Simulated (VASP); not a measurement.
# Si48C49 (a cell with a defect) in VASP: further runs, part 2 of 2

VASP 6.6.1. The steps go on from the part before.

## 3. Relaxation of the atoms, PBEsol

The input, INCAR:

```
SYSTEM = Si48C49
  PREC = Accurate
  ENCUT = 520
  EDIFF = 1E-7
  ISMEAR = -1
  SIGMA = 0.05
  LREAL = Auto
  LASPH = .True.
  NELM = 120
  ALGO = Normal
  ISIF = 2
  LWAVE = .False.
  LCHARG = .False.
  GGA = PS
  IBRION = 2
  NSW = 100
  EDIFFG = -0.03
  NELECT = 390.0
  ISYM = -1
  GGA_COMPAT = .False.
  NELMIN = 4
  KPAR = 1
```

The input, KPOINTS:

```
explicit points
1
Reciprocal
  0.25000000   0.25000000   0.25000000 1
```

The input, POSCAR:

```
Si48C49
1.0
    9.2342040000      0.0000000000      0.0000000000
    0.0000000000     10.6627400000      0.0000000000
    0.0000000000      0.0000000000     10.0759470000
Si C
48 49
Direct
    0.0014360000      0.9995740000      0.4991390000
    0.3339200000      0.9979480000      0.4989520000
    0.1670160000      0.2520860000      0.5002450000
    0.9964430000      0.4964130000      0.4970210000
    0.6656790000      0.0017710000      0.5009580000
    0.4995600000      0.2490500000      0.5019430000
    0.3310580000      0.5016930000      0.5022140000
    0.1662910000      0.7473880000      0.4984710000
    0.8333050000      0.2513580000      0.4988480000
    0.6676290000      0.4994810000      0.4988480000
    0.4961470000      0.7503240000      0.5025100000
    0.8338690000      0.7468010000      0.4999230000
    0.9988710000      0.1684700000      0.2493040000
    0.3355600000      0.1648420000      0.2506530000
    0.1648200000      0.4140790000      0.2503280000
    0.0029740000      0.6642590000      0.2463820000
    0.6679500000      0.1682040000      0.2490430000
    0.4994560000      0.4173990000      0.2491670000
    0.3320600000      0.6693400000      0.2492520000
    0.1650820000      0.9159890000      0.2508380000
    0.8308510000      0.4165570000      0.2501020000
    0.6674110000      0.6654750000      0.2512280000
    0.5008190000      0.9170220000      0.2492070000
    0.8321470000      0.9160590000      0.2463000000
    0.1626850000      0.0834850000      0.7481180000
    0.9989010000      0.3346790000      0.7531720000
    0.5012160000      0.0846320000      0.7489170000
    0.3361890000      0.3326980000      0.7493880000
    0.1686030000      0.5849340000      0.7504210000
    0.0015950000      0.8323850000      0.7501450000
    0.8346300000      0.0788410000      0.7461540000
    0.6658450000      0.3343690000      0.7498660000
    0.4968600000      0.5832380000      0.7502080000
    0.3325640000      0.8314160000      0.7499830000
    0.8328760000      0.5833550000      0.7543230000
    0.6677360000      0.8322630000      0.7484650000
    0.9975340000      0.9991630000      0.0009130000
    0.3310590000      0.0012390000      0.9966280000
    0.1645290000      0.2504920000      0.0020170000
    0.0028660000      0.4979640000      0.9966640000
    0.6670600000      0.9988160000      0.9989050000
    0.4983220000      0.2505780000      0.0012740000
    0.3316600000      0.4985400000      0.0006420000
    0.1664180000      0.7510730000      0.0003360000
    0.8370970000      0.2520040000      0.0031310000
    0.6643360000      0.5010170000      0.9993570000
    0.5004530000      0.7480140000      0.9992560000
    0.8362120000      0.7499930000      0.9984560000
    0.9980650000      0.0018790000      0.1864480000
    0.3301710000      0.9999720000      0.1909380000
    0.1665860000      0.2520190000      0.1857090000
    0.0030280000      0.5014000000      0.1838650000
    0.6668190000      0.9993540000      0.1888470000
    0.5007850000      0.2470480000      0.1886960000
    0.3331330000      0.4996570000      0.1863930000
    0.1686110000      0.7479260000      0.1909810000
    0.8309220000      0.2508460000      0.1873200000
    0.6696860000      0.5001800000      0.1881900000
    0.5033060000      0.7493630000      0.1881160000
    0.8350500000      0.7497320000      0.1898800000
    0.0003680000      0.9994020000      0.6871470000
    0.3325080000      0.9973630000      0.6876560000
    0.1675500000      0.2501870000      0.6859350000
    0.9964450000      0.4997400000      0.6889440000
    0.6659620000      0.9989180000      0.6902090000
    0.5015810000      0.2483040000      0.6867360000
    0.3322110000      0.5016630000      0.6876930000
    0.1671130000      0.7468950000      0.6875640000
    0.8336340000      0.2495620000      0.6847630000
    0.6636170000      0.5026620000      0.6889520000
    0.5002950000      0.7515190000      0.6835480000
    0.8312970000      0.7467620000      0.6886160000
    0.0009000000      0.1691410000      0.4387570000
    0.3335800000      0.1676040000      0.4389640000
    0.1663590000      0.4189470000      0.4390130000
    0.0023500000      0.6670900000      0.4432460000
    0.6670440000      0.1643480000      0.4351550000
    0.5017510000      0.4149880000      0.4391440000
    0.3306030000      0.6667700000      0.4380200000
    0.1652170000      0.9192330000      0.4416180000
    0.8331370000      0.4156860000      0.4385750000
    0.6671080000      0.6646090000      0.4359150000
    0.4978960000      0.9175560000      0.4394370000
    0.8325090000      0.9142760000      0.4357720000
    0.1640230000      0.0828270000      0.9383220000
    0.9988120000      0.3325000000      0.9401740000
    0.5015560000      0.0855960000      0.9392690000
    0.3329390000      0.3378730000      0.9352820000
    0.1666190000      0.5835770000      0.9381470000
    0.0022870000      0.8348830000      0.9389270000
    0.8378820000      0.0862380000      0.9389770000
    0.6658390000      0.3366600000      0.9385140000
    0.5019160000      0.5832030000      0.9374860000
    0.3314540000      0.8316610000      0.9412840000
    0.8324860000      0.5825970000      0.9371900000
    0.6670480000      0.8313930000      0.9376710000
    0.8736450000      0.6011270000      0.3412880000
```

Potentials or basis: VASP PAW PBE potentials, release 64 (Si, C).

Run with:

```
> cat potpaw_PBE.64/Si/POTCAR potpaw_PBE.64/C/POTCAR > POTCAR
> mpirun -np 4 vasp_std > vasp.out
```

Run time: 56 min. Hardware: 4 MPI ranks of AMD EPYC 9R45 (Zen 5), shared host; peak memory 0.37 GiB.

Results (log left out):

```
Free energy                  : -747.2100 eV
Energy gained by relaxing    : 48.2 meV/atom
Ionic steps                  : 63
Largest force after relaxing : 0.029 eV/Å
```

Forces in eV/Å, atoms in the order of the input:
```
Si   0.009  0.001  0.005
Si   0.000 -0.004  0.001
Si   0.001 -0.006 -0.003
Si   0.004  0.014 -0.011
Si   0.011  0.003  0.002
Si  -0.002 -0.002  0.003
Si  -0.002  0.003  0.001
Si   0.015  0.001  0.008
Si   0.010  0.010 -0.008
Si   0.006  0.004 -0.001
Si   0.010 -0.006  0.011
Si   0.006  0.000 -0.005
Si  -0.005  0.002 -0.010
Si  -0.009  0.000 -0.012
Si  -0.006 -0.011  0.001
Si  -0.004  0.002 -0.012
Si  -0.013  0.002 -0.011
Si  -0.012  0.001 -0.003
Si  -0.002 -0.004  0.008
Si  -0.002  0.002  0.001
Si  -0.009 -0.011 -0.004
Si  -0.004  0.000  0.008
Si  -0.001  0.001 -0.007
Si   0.000  0.000  0.000
Si  -0.003  0.005 -0.001
Si   0.003 -0.001 -0.001
Si   0.008  0.013 -0.001
Si  -0.002  0.003  0.007
Si  -0.003  0.008  0.008
Si   0.009  0.005  0.012
Si   0.006 -0.008 -0.001
Si  -0.004  0.002 -0.004
Si   0.005 -0.001  0.003
Si   0.003 -0.002  0.005
Si  -0.001  0.006  0.006
Si   0.014  0.001  0.003
Si  -0.002 -0.008  0.006
Si   0.004 -0.007  0.005
Si  -0.002  0.000 -0.005
Si  -0.009  0.000 -0.010
Si  -0.005 -0.003  0.001
Si  -0.011  0.001  0.003
Si  -0.011 -0.002  0.001
Si  -0.006  0.000 -0.004
Si   0.002  0.003 -0.013
Si  -0.008  0.000 -0.001
Si   0.000 -0.009  0.008
Si   0.005 -0.002  0.001
C   -0.003 -0.003  0.000
C   -0.002 -0.009 -0.005
C   -0.008 -0.001 -0.014
C   -0.018 -0.001  0.001
C   -0.003 -0.003 -0.004
C   -0.008 -0.003 -0.008
C   -0.011 -0.002  0.007
C   -0.010 -0.003  0.001
C   -0.010 -0.004 -0.010
C   -0.002 -0.002  0.001
C   -0.003  0.004  0.010
C    0.004 -0.004  0.014
C    0.006  0.005  0.009
C    0.005 -0.002 -0.003
C    0.001  0.007 -0.009
C   -0.002 -0.002 -0.009
C   -0.003  0.002  0.008
C    0.001  0.004 -0.005
C    0.000  0.005  0.007
C    0.002  0.002  0.006
C   -0.003 -0.003 -0.006
C    0.009  0.003  0.003
C    0.010  0.010  0.012
C    0.010  0.004 -0.006
C    0.000  0.009 -0.010
C    0.004 -0.003  0.001
C    0.010  0.011 -0.008
C    0.008 -0.016 -0.011
C    0.001  0.003 -0.001
C    0.004  0.004  0.008
C    0.006  0.007  0.005
C    0.010  0.001 -0.002
C    0.002 -0.005 -0.006
C    0.010  0.005 -0.001
C    0.011 -0.004  0.000
C    0.011  0.003  0.000
C   -0.001 -0.004 -0.002
C   -0.003 -0.008 -0.012
C   -0.002 -0.006  0.002
C   -0.011  0.002 -0.001
C   -0.010  0.002  0.001
C   -0.003  0.004  0.010
C   -0.002  0.001 -0.002
C    0.000 -0.004 -0.003
C   -0.012 -0.001  0.004
C    0.004  0.004  0.005
C   -0.009 -0.002  0.004
C    0.002 -0.002  0.007
C    0.017 -0.011  0.021
```

Step by step:
| step | energy change (eV) | largest force (eV/Å) | pressure (GPa) |
| --- | --- | --- | --- |
| 1 | 0.0000 | 3.5676 | 6.54 |
| 3 | -2.0031 | 3.0143 | 5.92 |
| 5 | -2.6144 | 2.3981 | 6.09 |
| 7 | -3.1752 | 2.1655 | 6.09 |
| 9 | -3.6608 | 2.3490 | 6.17 |
| 11 | -3.9490 | 1.1324 | 6.23 |
| 13 | -4.1885 | 0.7728 | 6.24 |
| 15 | -4.3137 | 0.8317 | 6.36 |
| 17 | -4.3716 | 0.8104 | 6.37 |
| 19 | -4.4162 | 0.7321 | 6.39 |
| 21 | -4.4630 | 0.5235 | 6.48 |
| 23 | -4.5141 | 0.4490 | 6.54 |
| 25 | -4.5517 | 0.6882 | 6.62 |
| 27 | -4.5732 | 0.4762 | 6.66 |
| 29 | -4.5907 | 0.3739 | 6.69 |
| 31 | -4.6034 | 0.3821 | 6.72 |
| 33 | -4.6126 | 0.4852 | 6.75 |
| 35 | -4.6216 | 0.3277 | 6.77 |
| 37 | -4.6317 | 0.2961 | 6.79 |
| 39 | -4.6393 | 0.3551 | 6.80 |
| 41 | -4.6459 | 0.3134 | 6.80 |
| 43 | -4.6526 | 0.2149 | 6.81 |
| 45 | -4.6574 | 0.1147 | 6.81 |
| 47 | -4.6626 | 0.1324 | 6.80 |
| 49 | -4.6661 | 0.1428 | 6.80 |
| 51 | -4.6699 | 0.1001 | 6.80 |
| 53 | -4.6726 | 0.0802 | 6.80 |
| 55 | -4.6743 | 0.0698 | 6.80 |
| 57 | -4.6756 | 0.0659 | 6.80 |
| 59 | -4.6766 | 0.0896 | 6.80 |
| 61 | -4.6772 | 0.0856 | 6.80 |
| 63 | -4.6777 | 0.0288 | 6.80 |

Final structure:
```
Si C
1.0
     9.23420    0.00000    0.00000
     0.00000   10.66274    0.00000
     0.00000    0.00000   10.07595
Si C
48 49
Direct
  0.99851 0.99824 0.49841
  0.33356 0.00001 0.49908
  0.16735 0.24632 0.50043
  0.99974 0.49635 0.49825
  0.66382 0.99959 0.49889
  0.49908 0.25140 0.49910
  0.32954 0.49882 0.49892
  0.17024 0.75582 0.51230
  0.83018 0.24722 0.49967
  0.66761 0.49903 0.49859
  0.49865 0.74819 0.49915
  0.82833 0.75522 0.51185
  0.99856 0.16744 0.25052
  0.33176 0.16754 0.25040
  0.16047 0.42210 0.25147
  0.99843 0.66040 0.21051
  0.66498 0.16688 0.25004
  0.49834 0.41863 0.24968
  0.32545 0.66703 0.25113
  0.16494 0.91644 0.24838
  0.83568 0.42037 0.24987
  0.66951 0.66709 0.25060
  0.49832 0.91564 0.25014
  0.83180 0.91576 0.24816
  0.16556 0.08180 0.75056
  0.99825 0.32796 0.74849
  0.49852 0.08452 0.74976
  0.33109 0.33325 0.74946
  0.16464 0.58296 0.74725
  0.99828 0.83373 0.75016
  0.83137 0.08201 0.74998
  0.66601 0.33344 0.74937
  0.49831 0.58306 0.74972
  0.33596 0.83486 0.75310
  0.83193 0.58268 0.74740
  0.66100 0.83471 0.75282
  0.99838 0.99916 0.00082
  0.33298 0.00010 0.00153
  0.16502 0.24879 0.00134
  0.99841 0.49314 0.98643
  0.66410 0.99994 0.00106
  0.49860 0.25105 0.00031
  0.33068 0.50037 0.00022
  0.16783 0.75198 0.99313
  0.83190 0.24856 0.00089
  0.66640 0.50036 0.00006
  0.49848 0.74959 0.00302
  0.82889 0.75160 0.99315
  0.99819 0.00086 0.18800
  0.33257 0.00093 0.18825
  0.16542 0.25072 0.18860
  0.99788 0.48844 0.16443
  0.66422 0.00021 0.18785
  0.49844 0.25122 0.18757
  0.33072 0.50107 0.18739
  0.16733 0.75491 0.17692
  0.83107 0.24986 0.18812
  0.66591 0.50090 0.18742
  0.49793 0.74870 0.18984
  0.82886 0.75345 0.17695
  0.99837 0.99946 0.68643
  0.33301 0.00029 0.68721
  0.16635 0.24696 0.68729
  0.99798 0.49406 0.69023
  0.66399 0.00009 0.68687
  0.49862 0.25088 0.68717
  0.33187 0.49948 0.68637
  0.17072 0.75374 0.69735
  0.83052 0.24724 0.68665
  0.66468 0.49965 0.68622
  0.49817 0.74936 0.68674
  0.82625 0.75338 0.69680
  0.99851 0.16502 0.43862
  0.33450 0.16531 0.43793
  0.16826 0.40944 0.44068
  0.99958 0.67964 0.49158
  0.66322 0.16524 0.43766
  0.49881 0.41811 0.43719
  0.32907 0.66709 0.43931
  0.16755 0.91801 0.43707
  0.83007 0.41112 0.43891
  0.66843 0.66707 0.43916
  0.49851 0.91489 0.43812
  0.82987 0.91722 0.43672
  0.16588 0.08177 0.93870
  0.99848 0.32559 0.93293
  0.49848 0.08463 0.93797
  0.33133 0.33324 0.93795
  0.16575 0.58305 0.93442
  0.99830 0.83413 0.93648
  0.83105 0.08176 0.93818
  0.66579 0.33330 0.93785
  0.49857 0.58319 0.93810
  0.33633 0.83498 0.93839
  0.83118 0.58290 0.93422
  0.66089 0.83491 0.93783
  0.00637 0.61095 0.36868
```

Levels at points of the mesh, in eV from the Fermi level:
```tsv
k point	band 193	band 194	band 195	band 196	band 197	band 198
(0.25, 0.25, 0.25)	-2.07	-0.65	-0.38	0.39	0.50	0.70
```

Caveat: the cell carries a net charge on a neutralising background, which shifts energy and pressure; the cell is charged against a uniform background, so pressure and absolute levels hang on convention; the PAW data sets were made with another functional, which shifts forces and pressure a little.
